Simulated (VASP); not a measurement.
# Li16Nb16CuO48 (a cell with a defect) in VASP: further runs

Li16Nb16CuO48 (a cell with a defect) is run at these levels: PBE; tasks: single point.

Everything below comes from runs of VASP 6.6.1. Logs are shortened: lines on timing, memory, paths and dates and some standing lists are left out, and cuts for length are marked.

## (1) The cell of the first run

The cell holds a defect, 81 atoms: a = 11.101 Å, b = 11.101 Å, c = 11.101 Å, α = 55.75°, β = 55.75°, γ = 55.75°.

## (2) Single point, PBE

Contents of INCAR:

```
PREC = Accurate ; ENCUT = 520
EDIFF = 1E-6 ; ISMEAR = -1
SIGMA = 0.01 ; LREAL = Auto
LASPH = T ; NELM = 60
ALGO = Normal ; ISIF = 2
LWAVE = F ; LCHARG = F
GGA = PE ; NBANDS = 324
NELECT = 554.0
```

Contents of KPOINTS:

```
regular mesh
0
Gamma
  1 1 1
```

Contents of POSCAR:

```
Li16Nb16CuO48
1.0
    5.1899002700      2.9963903200      9.3444465000
   -5.1899002700      2.9963903200      9.3444465000
    0.0000000000     -5.9927806400      9.3444465000
Li Nb O Cu
16 16 48 1
Direct
    0.2989453845      0.3991719733      0.3238755446
    0.1163426329      0.1047121589      0.1099897490
    0.3616644574      0.3575718932      0.8603523387
    0.1096053457      0.1138264287      0.6073033579
    0.3608240554      0.8589419123      0.3588123890
    0.1090167932      0.6084512457      0.1072290686
    0.3613664848      0.8588299939      0.8579746575
    0.1109753574      0.6100635605      0.6071930966
    0.8610008855      0.3611539010      0.3608841875
    0.6089420499      0.1083910056      0.1112401511
    0.8590699429      0.3571325521      0.8594942303
    0.6111345084      0.1039438375      0.6186955700
    0.8608614394      0.8589215177      0.3579620437
    0.6128461820      0.6049658764      0.1106605269
    0.8602631579      0.8577681196      0.8600682386
    0.6090587827      0.6111141209      0.6097201778
    0.5002581965      0.5041276351      0.5038761077
    0.2489374985      0.2452761565      0.2472346480
    0.5040471280      0.4988767010      0.9944817958
    0.2423116230      0.2503106206      0.7601185153
    0.4986147397      1.0010124476      0.4976458454
    0.2510262614      0.7520366594      0.2466385998
    0.5025832498      0.9961659521      0.9997138157
    0.2494841329      0.7501542547      0.7506311441
    0.9916354140      0.5037402969      0.5037645271
    0.7653579125      0.2417964067      0.2467596499
    0.9993871582      0.5021059262      0.9986099447
    0.7503965283      0.2463436826      0.7509378350
    1.0003675289      0.9964445248      0.5030943880
    0.7508673347      0.7499149079      0.2491490134
    1.0008267676      0.9978727609      0.9982359240
    0.7491470953      0.7494709937      0.7496247577
    0.1341207280      0.3278514257      0.4408228914
    0.3220092375      0.4471424705      0.1288673454
    0.4407939765      0.1428522205      0.3208850666
    0.1958273514      0.0680424297      0.3904903247
    0.3912127541      0.1928549926      0.0694243569
    0.0709118353      0.3894194971      0.1942843262
    0.1421536114      0.3192387098      0.9461231481
    0.3223059136      0.4458211965      0.6424347675
    0.4459031348      0.1376592541      0.8239194774
    0.1953900013      0.0685788940      0.8932898038
    0.3909531461      0.1882785386      0.5814604976
    0.0702779363      0.3888896463      0.6963247197
    0.1392539107      0.8206213390      0.4464878773
    0.3224527450      0.9418500037      0.1425494389
    0.4467305042      0.6396979887      0.3230460008
    0.1980450240      0.5692093817      0.3911632705
    0.3895997089      0.6935679776      0.0717647110
    0.0716861959      0.8902942190      0.1949184983
    0.1425098257      0.8192523096      0.9442067201
    0.3206221574      0.9471386280      0.6395780816
    0.4483553538      0.6413970209      0.8176387158
    0.1963948140      0.5715340072      0.8886595065
    0.3924607369      0.6970263196      0.5704763239
    0.0713415709      0.8900796543      0.6944649742
    0.6437472429      0.3208198430      0.4499613187
    0.8236447486      0.4447677186      0.1401132277
    0.9479286387      0.1399188925      0.3191768441
    0.6988327184      0.0710776884      0.3859687563
    0.8949876556      0.1946102282      0.0661600308
    0.5804469954      0.3953474848      0.1867141820
    0.6430070830      0.3176299251      0.9462689814
    0.8175487875      0.4458572521      0.6426685471
    0.9467720848      0.1394326790      0.8198144959
    0.6965591393      0.0677329904      0.8907136536
    0.8910210391      0.1949766429      0.5710971496
    0.5709152573      0.3896539708      0.6988948183
    0.6395630972      0.8227207593      0.4443141427
    0.8219343752      0.9453548586      0.1394742112
    0.9443528740      0.6433395753      0.3211983555
    0.6977017355      0.5710605737      0.3915266122
    0.8923263846      0.6940443471      0.0704782855
    0.5722667335      0.8896323695      0.1953204016
    0.6421280151      0.8174200154      0.9455706675
    0.8206706930      0.9453653820      0.6411214811
    0.9469075925      0.6399342564      0.8198704159
    0.6972705589      0.5699473031      0.8869664442
    0.8920012258      0.6957897483      0.5695802517
    0.5727307278      0.8894539623      0.6939833612
    0.4573122666      0.3584121003      0.4081181581
```

Potentials or basis: VASP PAW PBE potentials, release 64 (Li_sv, Nb_sv, O, Cu).

Launch:

```console
$ cat potpaw_PBE.64/Li_sv/POTCAR potpaw_PBE.64/Nb_sv/POTCAR potpaw_PBE.64/O/POTCAR potpaw_PBE.64/Cu/POTCAR > POTCAR
$ mpirun -np 1 vasp_gam > vasp.out
```

OUTCAR:

```text
PREC = Accurate
   ENCUT = 520
   EDIFF = 1E-6
   ISMEAR = -1
   LREAL = Auto
   LASPH = T
   NELM = 60
   ISIF = 2
   GGA = PE
   NELECT = 554.0

 ion  position               nearest neighbor table
   1  0.299  0.399  0.324-  34 1.81  33 1.86  48 1.91  81 2.16  18 2.68  25 2.73
   2  0.116  0.105  0.110-  46 2.04  59 2.09  39 2.09  42 2.24  50 2.25
   3  0.362  0.358  0.860-  37 2.06  68 2.06  54 2.10  40 2.25  41 2.26  39 2.26
   4  0.110  0.114  0.607-  65 2.07  33 2.09  52 2.09  67 2.26  36 2.28
   5  0.361  0.859  0.359-  36 2.07  74 2.08  55 2.08  46 2.24  47 2.24  45 2.28
   6  0.109  0.608  0.107-  34 2.06  51 2.08  71 2.12  73 2.23  54 2.24  38 2.25
   7  0.361  0.859  0.858-  80 2.08  42 2.09  49 2.09  53 2.25  52 2.26  51 2.26
   8  0.111  0.610  0.607-  45 2.06  77 2.09  40 2.10  48 2.24  79 2.25  44 2.29
   9  0.861  0.361  0.361-  38 2.07  72 2.07  67 2.07  57 2.24  58 2.28
  10  0.609  0.108  0.111-  63 2.08  70 2.08  35 2.09  74 2.25  37 2.27  66 2.28
  11  0.859  0.357  0.859-  61 2.06  78 2.08  44 2.08  63 2.23  64 2.25  65 2.25
  12  0.611  0.104  0.619-  76 2.03  41 2.04  57 2.14  80 2.25  43 2.27
  13  0.861  0.859  0.358-  60 2.07  50 2.08  79 2.08  71 2.22  70 2.25  69 2.27
  14  0.613  0.605  0.111-  58 2.07  75 2.09  47 2.11  62 2.16
  15  0.860  0.858  0.860-  66 2.07  73 2.08  56 2.09  77 2.26  76 2.26  75 2.26
  16  0.609  0.611  0.610-  53 2.05  64 2.07  69 2.08  55 2.24  72 2.25  68 2.27
  17  0.500  0.504  0.504-  47 1.89  40 1.89  57 1.92  55 2.11  68 2.15  72 2.15  81 2.71
[... 58 lines left out ...]
  76  0.821  0.945  0.641-  29 1.87  12 2.03  32 2.17  15 2.26
  77  0.947  0.640  0.820-  27 1.87   8 2.09  32 2.18  15 2.26
  78  0.697  0.570  0.887-  32 1.87  11 2.08  19 2.15
  79  0.892  0.696  0.570-  32 1.89  13 2.08  25 2.12   8 2.25
  80  0.573  0.889  0.694-  32 1.87   7 2.08  21 2.19  12 2.25
  81  0.457  0.358  0.408-  43 1.92  62 1.95  57 2.14   1 2.16  26 2.70  17 2.71

  LATTYP: Found a trigonal (rhomboedric) cell.
 ALAT       =    11.1009954578
 COS(alpha) =     0.5628563531

  Lattice vectors:

 A1 = (   5.1899002700,   2.9963903200,   9.3444465000)
 A2 = (  -5.1899002700,   2.9963903200,   9.3444465000)
 A3 = (   0.0000000000,  -5.9927806400,   9.3444465000)

Analysis of symmetry for initial positions (statically):
=====================================================================
 Subroutine PRICEL returns:
 Original cell was already a primitive cell.

 Routine SETGRP: Setting up the symmetry group for a
 trigonal (rhombohedral) supercell.

 Subroutine GETGRP returns: Found  1 space group operations
 (whereof  1 operations were pure point group operations)
 out of a pool of 12 trial point group operations.

The static configuration has the point symmetry C_1 .

Analysis of symmetry for dynamics (positions and initial velocities):
=====================================================================
 Subroutine PRICEL returns:
 Original cell was already a primitive cell.

 Routine SETGRP: Setting up the symmetry group for a
 trigonal (rhombohedral) supercell.

 Subroutine GETGRP returns: Found  1 space group operations
 (whereof  1 operations were pure point group operations)
 out of a pool of 12 trial point group operations.

The dynamic configuration has the point symmetry C_1 .

 Subroutine INISYM returns: Found  1 space group operations
 (whereof  1 operations are pure point group operations),
 and found     1 'primitive' translations

----------------------------------------------------------------------------------------

                                     Primitive cell

  volume of cell :     871.8911

  direct lattice vectors                    reciprocal lattice vectors
     5.189900270  2.996390320  9.344446500     0.096340965  0.055622482  0.035671811
    -5.189900270  2.996390320  9.344446500    -0.096340965  0.055622482  0.035671811
[... 194 lines left out ...]
 ===========================================

 Found      1 irreducible k-points:

 Following reciprocal coordinates:
[... 29 lines left out ...]
   TEBEG  =    0.0;   TEEND  =   0.0 temperature during run
   PSTRESS=    0.0 pullay stress
   NELECT =     554.0000    total number of electrons
   NUPDOWN=      -1.0000    fix difference up-down
   EMIN   =  10.00;   EMAX   =-10.00  energy-range for DOS
   EFERMI =   0.00;   METHOD = LEGACY
   ISMEAR =    -1;   SIGMA  =   0.01  broadening in eV -4-tet -1-fermi 0-gaus
   EFERMI_NEDOS =   21; number of points for ismear=-14 and -15
   IALGO  =     38    algorithm
   IMIX   =      4    mixing-type and parameters
     AMIX     =   0.40;   BMIX     =  1.00
     AMIX_MAG =   1.60;   BMIX_MAG =  1.00
  volume/ion in A,a.u.               =      10.76        72.64
  Fermi-wavevector in a.u.,A,eV,Ry     =   1.407421  2.659640 26.950879  1.980834
  Thomas-Fermi vector in A             =   2.529682
   LORBIT       =      0    0 simple, 1 ext, 2 COOP (PROOUT), +10 PAW based schemes
   GGA     = PE    functional components
   LHFCALC =     F    Hartree Fock is set to
   AEXX    =    0.0000 exact exchange contribution
   IVDW    =     0    specifies the selected vdW correction
   LEPSILON=     F    determine dielectric tensor
   LRPA    =     F    only Hartree local field effects (RPA)
 non-spin polarized calculation
  energy-cutoff  :      520.00
  volume of cell :      871.89
 maximum number of plane-waves:     11751
 NGX is ok and might be reduce to    84
   NGX = 41   NGY = 41   NGZ = 41

 number of electron     554.0000020 magnetization

 Free energy of the ion-electron system (eV)
  ---------------------------------------------------
  ext. energy  EPLUGINS =         0.00000000
  ---------------------------------------------------
  free energy    TOTEN  =      -647.07109674 eV

  energy without entropy =     -647.07109674  energy(sigma->0) =     -647.07109674

 E-fermi :   5.4555     XC(G=0): -10.7473

 val. band max:        5.0721503685   @ k =   0.0000   0.0000   0.0000
 cond. band min:       7.0672416103   @ k =   0.0000   0.0000   0.0000
 fundamental gap:      1.9950912419
 Fermi energy:         5.4555330969

 k-point     1 :       0.0000    0.0000    0.0000
  band No.  band energies     occupation
      1     -50.7976      2.00000
      2     -50.7889      2.00000
      3     -50.7751      2.00000
      4     -50.7713      2.00000
      5     -50.7612      2.00000
      6     -50.7514      2.00000
[... 281 lines left out ...]
    288       7.3403      0.00000
    289       7.5082      0.00000
 [bands above 289 left out]

------------------------ aborting loop because EDIFF is reached ----------------------------------------

  FORCE on cell =-STRESS in cart. coord.  units (eV):
  Direction    XX          YY          ZZ          XY          YZ          ZX
  --------------------------------------------------------------------------------------
  -------------------------------------------------------------------------------------
  Total       -5.7256986     -2.7316125      0.2200389      1.7722266     -0.0769366      0.1054982
  in kB      -10.5214800     -5.0195808      0.4043411      3.2566239     -0.1413779      0.1938624
  external PRESSURE =      -5.0455732 kB  Pullay stress =       0.0000000 kB

 VOLUME and BASIS-vectors are now :
 -----------------------------------------------------------------------------
  energy-cutoff  :      520.00
  volume of cell :      871.89
      direct lattice vectors                 reciprocal lattice vectors
     5.189900270  2.996390320  9.344446500     0.096340965  0.055622482  0.035671811
    -5.189900270  2.996390320  9.344446500    -0.096340965  0.055622482  0.035671811
     0.000000000 -5.992780640  9.344446500     0.000000000 -0.111244964  0.035671811

 POSITION                                       TOTAL-FORCE (eV/Angst)
 -----------------------------------------------------------------------------------
     -0.52017      0.15092      9.54996         0.121021     -0.041604     -0.017716
      0.06036      0.00322      3.09343        -0.009120     -0.015364     -0.005274
      0.02124     -3.00079     14.76038        -0.006192      0.000504     -0.005618
     -0.02191     -2.96995      7.76276         0.004491     -0.001808     -0.009876
     -2.58518      1.50461     14.75094         0.003882      0.000872     -0.013197
     -2.59201      1.50721      7.70634         0.002294      0.000033      0.004587
[... 73 lines left out ...]
     -1.64376      0.22239     20.14820         0.003694      0.019323     -0.020414
      0.51328     -0.00153     11.43613        -0.173107     -0.014392      0.224510
 -----------------------------------------------------------------------------------
    total drift:                               -0.005663      0.005317      0.025485

  FREE ENERGIE OF THE ION-ELECTRON SYSTEM (eV)
  ---------------------------------------------------
  free  energy   TOTEN  =      -647.0710967437 eV

  energy  without entropy=     -647.0710967437  energy(sigma->0) =     -647.07109674
```

Run time: 34 min. Hardware: 1 thread of Intel Xeon Platinum 8375C at 2.90GHz (Ice Lake), shared host; peak memory 1.2 GiB.

Results:

```yaml
Free_energy: -647.0711 eV
Largest_force: 0.284 eV/Å
```

Forces in eV/Å, atoms in the order of the input:
```
Li   0.121 -0.042 -0.018
Li  -0.009 -0.015 -0.005
Li  -0.006  0.001 -0.006
Li   0.004 -0.002 -0.010
Li   0.004  0.001 -0.013
Li   0.002  0.000  0.005
Li   0.002  0.009 -0.004
Li   0.000 -0.008 -0.006
Li  -0.005 -0.007 -0.027
Li  -0.007  0.009  0.004
Li  -0.006 -0.001 -0.003
Li   0.000 -0.002 -0.004
Li  -0.003 -0.012 -0.011
Li  -0.003  0.015 -0.011
Li   0.002  0.004 -0.010
Li  -0.005  0.014  0.023
Nb  -0.002  0.000  0.058
Nb   0.016  0.018  0.024
Nb  -0.004  0.008  0.038
Nb   0.008  0.009  0.021
Nb  -0.022  0.002  0.061
Nb   0.010 -0.025  0.023
Nb  -0.005 -0.002  0.039
Nb  -0.026 -0.001  0.043
Nb   0.004 -0.011  0.033
Nb  -0.035 -0.005  0.019
Nb   0.003 -0.008  0.031
Nb   0.000  0.002  0.043
Nb  -0.006  0.020  0.014
Nb   0.002  0.004  0.044
Nb  -0.006  0.003  0.035
Nb   0.009 -0.014  0.038
O    0.000 -0.020 -0.047
O    0.001  0.007 -0.036
O   -0.043  0.013 -0.009
O   -0.004 -0.013 -0.034
O    0.008 -0.002 -0.028
O   -0.017  0.011 -0.027
O    0.001  0.016 -0.013
O    0.010  0.003 -0.001
O   -0.004 -0.004 -0.012
O   -0.005 -0.009 -0.009
O    0.009 -0.037 -0.012
O    0.014  0.009 -0.010
O    0.009  0.008 -0.029
O    0.017 -0.001 -0.016
O    0.000 -0.006 -0.001
O    0.047  0.011 -0.013
O    0.022  0.009 -0.013
O    0.015  0.001 -0.019
O    0.010  0.015 -0.017
O    0.007  0.002 -0.008
O   -0.006 -0.001 -0.007
O   -0.011 -0.003 -0.014
O    0.018  0.003 -0.003
O    0.007  0.012 -0.011
O    0.006  0.005  0.024
O    0.004 -0.006 -0.030
O   -0.003 -0.023 -0.026
O   -0.027 -0.009 -0.015
O    0.011 -0.017 -0.008
O    0.011  0.011 -0.044
O    0.004  0.012 -0.005
O    0.015  0.004 -0.011
O   -0.008 -0.005 -0.013
O   -0.008 -0.002 -0.015
O    0.009 -0.009 -0.011
O    0.001  0.009  0.000
O   -0.017  0.026 -0.008
O    0.006 -0.004 -0.018
O   -0.005  0.000 -0.008
O   -0.015 -0.003  0.010
O    0.007 -0.007 -0.008
O   -0.003  0.012 -0.013
O    0.013  0.025 -0.025
O    0.013 -0.010 -0.020
O   -0.012  0.001 -0.019
O   -0.007 -0.006 -0.013
O    0.028  0.003 -0.009
O    0.004  0.019 -0.020
Cu  -0.173 -0.014  0.225
```

Caveat: the k points lie up to 0.73 Å⁻¹ apart; the cell carries a net charge on a neutralising background, which shifts energy and pressure; the cell is charged against a uniform background, so pressure and absolute levels hang on convention; the cutoff is under 1.25 times the usual one of these potentials, so pressure, stress and relaxed cells hold a basis-set (Pulay) error.

(Part 1 of 2 ends here.)
